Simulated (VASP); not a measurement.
A run of VASP 6.6.1 is set up as follows.

Contents of INCAR:

```
PREC = Accurate
ENCUT = 520
EDIFF = 1E-6
ISMEAR = 0
SIGMA = 0.15
LREAL = F
LASPH = T
NELM = 150
ALGO = Normal
ISIF = 2
LWAVE = F
LCHARG = F
ISPIN = 2
MAGMOM = 4.21 0
LORBIT = 11
LMAXMIX = 4
GGA = PS
NBANDS = 24
```

The input KPOINTS:

```
regular mesh
0
Gamma
  14 14 14
```

Contents of POSCAR:

```
MnHg
1.0
    3.2880000000      0.0000000000      0.0000000000
    0.0000000000      3.2880000000      0.0000000000
    0.0000000000      0.0000000000      3.3130000000
Mn Hg
1 1
Direct
    0.5000000000      0.5000000000      0.5000000000
    0.0000000000      0.0000000000      0.0000000000
```

Potentials or basis: VASP PAW PBE potentials, release 64 (Mn_pv, Hg).

The run is started by

```bash
$ cat potpaw_PBE.64/Mn_pv/POTCAR potpaw_PBE.64/Hg/POTCAR > POTCAR
$ mpirun -np 1 vasp_std > vasp.out
```

Task: What does it give for the pressure?

Result: -3.4 GPa.

Task: What does it give for the site moments?

Result: Mn +3.78; Hg -0.05 μB.

Caveat: the cell stands under tension; the PAW data sets were made with another functional, which shifts forces and pressure a little.

The PBEsol single point behind this (2 atoms in its input) needed 3.7 min (wall time) on one MPI rank of Intel Xeon Platinum 8488C (Sapphire Rapids). The host was shared, so the time is rough.
